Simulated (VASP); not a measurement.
Wanted: the native input for a VASP 6.6.1 run.

```yaml
Task: single point
Functional: PBE
Potentials_or_basis: VASP PAW PBE potentials, release 64 (Ga_d, Bi_d, Se)
Cutoff: 520 eV
k_mesh: 4 × 4 × 4
Occupations: gaussian, width 0.1 eV
Spin: no spin polarisation
Dipole_correction: no
Further_INCAR_settings: ALGO = Normal; EDIFF = 1e-06; NBANDS = 35
```

The structure of GaBiSe4 lies in POSCAR:

```
GaBiSe4
1.0
    5.2255195700      0.0000000000      0.0000000000
    0.0000000000      5.2255195700      0.0000000000
    0.0000000000      0.0000000000      5.8757311800
Ga Bi Se
1 1 4
Direct
    0.0000000000      0.0000000000      0.0000000000
    0.5000000000      0.5000000000      0.5000000000
    0.0000000000      0.5000000000      0.5000000000
    0.5000000000      0.0000000000      0.5000000000
    0.0000000000      0.0000000000      0.5000000000
    0.5000000000      0.5000000000      0.0000000000
```

The cell was generated, and may not be a known phase.

One way to write it, as run:

INCAR

```
  PREC = Accurate
  ENCUT = 520
  EDIFF = 1E-6
  ISMEAR = 0
  SIGMA = 0.1
  LREAL = False
  LASPH = True
  NELM = 60
  ALGO = Normal
  ISIF = 2
  LWAVE = False
  LCHARG = False
  GGA = PE
  NBANDS = 35
```

KPOINTS

```
Automatic mesh
0
Gamma
  4 4 4
```

Potentials or basis: VASP PAW PBE potentials, release 64 (Ga_d, Bi_d, Se).

Run with:

```console
$ cat potpaw_PBE.64/Ga_d/POTCAR potpaw_PBE.64/Bi_d/POTCAR potpaw_PBE.64/Se/POTCAR > POTCAR
$ mpirun -np 1 vasp_std > vasp.out
```

Results of the run:

- Pressure: 8.4 GPa
- Band gap on the k mesh: zero (bands 26 and 27 overlap by 2.21 eV)

Caveat: the stress differs along the axes, from 1 to 12 GPa; spin-orbit coupling is left out, which moves the levels of the heavy elements.

It took 52 s on 1 thread of AMD EPYC 9R45 96-Core Processor (Zen 5), with other jobs on the host, peak memory 0.29 GiB.
